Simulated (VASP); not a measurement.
# AgI (F-43m) in VASP: notebook, part 2 of 2

VASP 6.6.1. Earlier steps stand in the parts before.

## 3. Single point, LDA

This run uses another cell than the first one, of 32.55 Å³/atom, 1.021 times its volume.

INCAR

```
SYSTEM = AgI
ALGO     = Normal         ! electronic algorithm
EDIFF    = 1E-6           ! SCF threshold, eV
ENCUT    = 500            ! plane-wave cutoff, eV
GGA_COMPAT= .False.      
ISIF     = 2              ! what is computed and relaxed
ISMEAR   = -1             ! smearing method
LASPH    = .True.         ! aspherical terms in the spheres
LCHARG   = .True.         ! write CHGCAR
LELF     = .True.         ! ELF
LREAL    = .False.        ! projectors in reciprocal space
LVHAR    = .True.       
LWAVE    = .False.        ! write WAVECAR
NBANDS   = 16             ! bands
NELM     = 120            ! most SCF steps
PREC     = Accurate       ! precision mode
SIGMA    = 0.05           ! smearing width, eV
```

KPOINTS

```
k-points
0
Gamma
  7 7 7
  0 0 0
```

POSCAR

```
AgI
1.0
    0.0000000000      3.1927581514      3.1927581514
    3.1927581514      0.0000000000      3.1927581514
    3.1927581514      3.1927581514      0.0000000000
I Ag
1 1
Direct
    0.7500000000      0.7500000000      0.7500000000
    0.0000000000      0.0000000000      0.0000000000
```

Potentials or basis: VASP PAW LDA potentials, release 64 (I, Ag).

The run is started by

```console
> cat potpaw_LDA.64/I/POTCAR potpaw_LDA.64/Ag/POTCAR > POTCAR
> mpirun -np 1 vasp_std > vasp.out
```

OUTCAR:

```text
SYSTEM = AgI
   EDIFF = 1E-6
   ENCUT = 500
   ISIF = 2
   ISMEAR = -1
   LASPH = .True.
   LREAL = .False.
   NELM = 120
   PREC = Accurate

 ion  position               nearest neighbor table
   1  0.750  0.750  0.750-   2 2.77   2 2.77   2 2.77   2 2.77
   2  0.000  0.000  0.000-   1 2.77   1 2.77   1 2.77   1 2.77

  LATTYP: Found a face centered cubic cell.
 ALAT       =     6.3855163028

  Lattice vectors:

 A1 = (   0.0000000000,   3.1927581514,   3.1927581514)
 A2 = (   3.1927581514,   0.0000000000,   3.1927581514)
 A3 = (   3.1927581514,   3.1927581514,   0.0000000000)

Analysis of symmetry for initial positions (statically):
=====================================================================
 Subroutine PRICEL returns:
 Original cell was already a primitive cell.

 Routine SETGRP: Setting up the symmetry group for a
 face centered cubic supercell.

 Subroutine GETGRP returns: Found 24 space group operations
 (whereof 24 operations were pure point group operations)
 out of a pool of 48 trial point group operations.

The static configuration has the point symmetry T_d .

Analysis of symmetry for dynamics (positions and initial velocities):
[... 156 lines left out ...]
 val. band max:        3.5003643220   @ k =   0.0000   0.0000   0.0000
 cond. band min:       4.5909709981   @ k =   0.0000   0.0000   0.0000
 fundamental gap:      1.0906066760
 Fermi energy:         4.0786337402

 k-point     1 :       0.0000    0.0000    0.0000
  band No.  band energies     occupation
      1      -9.6518      2.00000
      2      -1.0776      2.00000
      3      -1.0776      2.00000
      4      -1.0776      2.00000
      5       0.1434      2.00000
      6       0.1434      2.00000
[... 357 lines left out ...]
      3      -0.7813      2.00000
      4      -0.5413      2.00000
      5       0.0653      2.00000
      6       0.2724      2.00000
[... 8 lines left out ...]
     15      14.1939      0.00000
     16      16.0001      0.00000

------------------------ aborting loop because EDIFF is reached ----------------------------------------

  FORCE on cell =-STRESS in cart. coord.  units (eV):
  Direction    XX          YY          ZZ          XY          YZ          ZX
  --------------------------------------------------------------------------------------
  -------------------------------------------------------------------------------------
  Total       -0.2752653     -0.2752653     -0.2752653      0.0000000     -0.0000000      0.0000000
  in kB       -6.7753839     -6.7753839     -6.7753839      0.0000000     -0.0000000      0.0000000
  external PRESSURE =      -6.7753839 kB  Pullay stress =       0.0000000 kB

 VOLUME and BASIS-vectors are now :
 -----------------------------------------------------------------------------
  energy-cutoff  :      500.00
  volume of cell :       65.09
      direct lattice vectors                 reciprocal lattice vectors
     0.000000000  3.192758151  3.192758151    -0.156604408  0.156604408  0.156604408
     3.192758151  0.000000000  3.192758151     0.156604408 -0.156604408  0.156604408
     3.192758151  3.192758151  0.000000000     0.156604408  0.156604408 -0.156604408

 POSITION                                       TOTAL-FORCE (eV/Angst)
 -----------------------------------------------------------------------------------
      4.78914      4.78914      4.78914        -0.000000     -0.000000     -0.000000
      0.00000      0.00000      0.00000         0.000000      0.000000      0.000000
 -----------------------------------------------------------------------------------
    total drift:                               -0.000000     -0.000000     -0.000000

  FREE ENERGIE OF THE ION-ELECTRON SYSTEM (eV)
  ---------------------------------------------------
  free  energy   TOTEN  =        -6.1207356217 eV

  energy  without entropy=       -6.1207353683  energy(sigma->0) =       -6.12073549
```

OSZICAR:

```text
N       E                     dE             d eps       ncg     rms          rms(c)
DAV:   1     0.929731088934E+02    0.92973E+02   -0.75145E+03   640   0.915E+02
DAV:   2    -0.292526885836E+01   -0.95898E+02   -0.89374E+02   784   0.196E+02
DAV:   3    -0.619122232559E+01   -0.32660E+01   -0.32594E+01   800   0.382E+01
DAV:   4    -0.623945545997E+01   -0.48233E-01   -0.48232E-01   984   0.438E+00
DAV:   5    -0.623969801844E+01   -0.24256E-03   -0.24256E-03   856   0.241E-01    0.606E+00
DAV:   6    -0.612919571194E+01    0.11050E+00   -0.32488E-01   696   0.775E+00    0.445E+00
DAV:   7    -0.612308429582E+01    0.61114E-02   -0.32871E-02   736   0.119E+00    0.191E+00
DAV:   8    -0.612076882189E+01    0.23155E-02   -0.15106E-03   832   0.297E-01    0.177E-01
DAV:   9    -0.612072760060E+01    0.41221E-04   -0.17782E-04   856   0.170E-01    0.406E-02
DAV:  10    -0.612073335062E+01   -0.57500E-05   -0.99045E-06   792   0.263E-02    0.180E-02
DAV:  11    -0.612073565916E+01   -0.23085E-05   -0.14907E-06   640   0.832E-03    0.241E-03
DAV:  12    -0.612073562165E+01    0.37509E-07   -0.25220E-07   448   0.529E-03
   1 F= -.61207356E+01 E0= -.61207355E+01  d E =-.253303E-06
```

stdout:

```text
POSCAR found type information on POSCAR I Ag
 POSCAR found :  2 types and       2 ions
 scaLAPACK will be used
 LDA part: xc-table for (Slater(with rela. corr.)+CA(PZ))
 , standard interpolation
 POSCAR, INCAR and KPOINTS ok, starting setup
 FFT: planning ... GRIDC
 FFT: planning ... GRID_SOFT
 FFT: planning ... GRID
 WAVECAR not read
 entering main loop
```

Wall time 21 s (1 thread of Intel Xeon Platinum 8375C at 2.90GHz (Ice Lake), shared host); peak memory 0.18 GiB.

What came out:

```yaml
Free_energy: -6.1207 eV
Pressure: -0.7 GPa
Band_gap_on_the_k_mesh: 1.09 eV, direct
```

Levels at points of the mesh, in eV from the valence-band top:
| k point | band 6 | band 7 | band 8 | band 9 | band 10 | band 11 | band 12 | band 13 |
| --- | --- | --- | --- | --- | --- | --- | --- | --- |
| (0.00, 0.00, 0.00) | -3.36 | 0.00 | 0.00 | 0.00 | 1.09 | 5.54 | 5.54 | 5.54 |

Caveat: spin-orbit coupling is left out, which moves the levels of the heavy elements.
